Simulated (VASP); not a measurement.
Write the native input for VASP 6.6.1 that does the following.

```yaml
Task: single point
Functional: PBEsol
Potentials_or_basis: VASP PAW PBE potentials, release 64 (Ga_d, P)
Cutoff: 400 eV
k_mesh: 1 × 1 × 1, shifted
Occupations: fermi-dirac, width 0.05 eV
Spin: collinear spin
Starting_moments: "[0.0, 0.0, 0.167, 0.0, 0.0, 0.167, 0.0, 0.167, 0.0, 0.0, 0.167, 0.0, 0.0, 0.0, 0.167, 0.0, 0.0, 0.0, 0.0, 0.0, 0.0, 0.0, 0.0, 0.0, 0.167] μB"
Dipole_correction: no
Further_INCAR_settings: ALGO = Normal; EDIFF = 1e-06; NBANDS = 132; ISYM = 0
```

The structure of Ga12P13 (a cell with a defect) lies in POSCAR:

```
Ga12P13
1.0
    0.0000000000      5.4384880000      5.4384880000
    5.4384880000      0.0000000000      5.4384880000
    8.1577320000      8.1577320000      0.0000000000
Ga P
12 13
Direct
    0.9860260000      0.0018110000      0.0023640000
    0.9978300000      0.9925030000      0.6691920000
    0.5054040000      0.4717380000      0.3343550000
    0.9937430000      0.9899060000      0.3296690000
    0.4807350000      0.5207830000      0.0006750000
    0.5021800000      0.4758110000      0.6929090000
    0.9913180000      0.4994960000      0.0082560000
    0.4717570000      0.0423540000      0.2943760000
    0.9964180000      0.4973550000      0.6778540000
    0.4927590000      0.9952360000      0.9922980000
    0.0429240000      0.4627450000      0.3488560000
    0.4896770000      0.0014400000      0.6552700000
    0.1174140000      0.1229310000      0.0836050000
    0.1164920000      0.1216850000      0.7530020000
    0.6401040000      0.6914510000      0.3198230000
    0.1165820000      0.1069680000      0.4214020000
    0.6161430000      0.6223740000      0.0862530000
    0.6191180000      0.6323380000      0.7608010000
    0.1025090000      0.6241310000      0.1027070000
    0.6185450000      0.0986150000      0.4080500000
    0.1289030000      0.6168570000      0.7608220000
    0.6157540000      0.1550320000      0.0520770000
    0.1406240000      0.6191900000      0.4295710000
    0.6198570000      0.1111720000      0.7449090000
    0.7236280000      0.6423860000      0.4831150000
```

The input as run:

INCAR

```
PREC = Accurate
ENCUT = 400
EDIFF = 1E-6
ISMEAR = -1
SIGMA = 0.05
LREAL = F
LASPH = T
NELM = 200
ALGO = Normal
ISIF = 2
LWAVE = F
LCHARG = T
ISPIN = 2
MAGMOM = 0 0 0.167 0 0 0.167 0 0.167 0 0 0.167 0 0 0 0.167 0 0 0 0 0 0 0 0 0 0.167
LORBIT = 11
GGA = PS
LELF = T
LVHAR = T
ISYM = 0
NBANDS = 132
GGA_COMPAT = F
```

KPOINTS

```
Automatic mesh
0
Gamma
  1 1 1
  0.25 0.25 0.25
```

Potentials or basis: VASP PAW PBE potentials, release 64 (Ga_d, P).

Command:

```console
$ cat potpaw_PBE.64/Ga_d/POTCAR potpaw_PBE.64/P/POTCAR > POTCAR
$ mpirun -np 1 vasp_std > vasp.out
```

Results of the run:

The pressure is 4.3 GPa. The largest force is 0.040 eV/Å. The net moment is 0.94 μB per cell and the site moments are Ga +0.00, +0.03, +0.04, +0.02, -0.00 (each value once); P +0.00, -0.00, +0.18, +0.02, +0.01, +0.06 (each value once) μB. The valence electrons inside the program's atomic spheres are Ga 11.73, 11.81, 11.83, 11.76, 11.84, 11.75, 11.82 (each value once); P 2.54, 2.53, 2.55, 2.51, 2.56, 2.52 (each value once).

Caveat: the k points lie up to 1.00 Å⁻¹ apart, too coarse for converged energies, forces and pressures; the PAW data sets were made with another functional, which shifts forces and pressure a little.

Wall time 6.8 min on 1 thread of Oxide Virtual Turin-like Processor, on a shared host, peak memory 0.58 GiB.
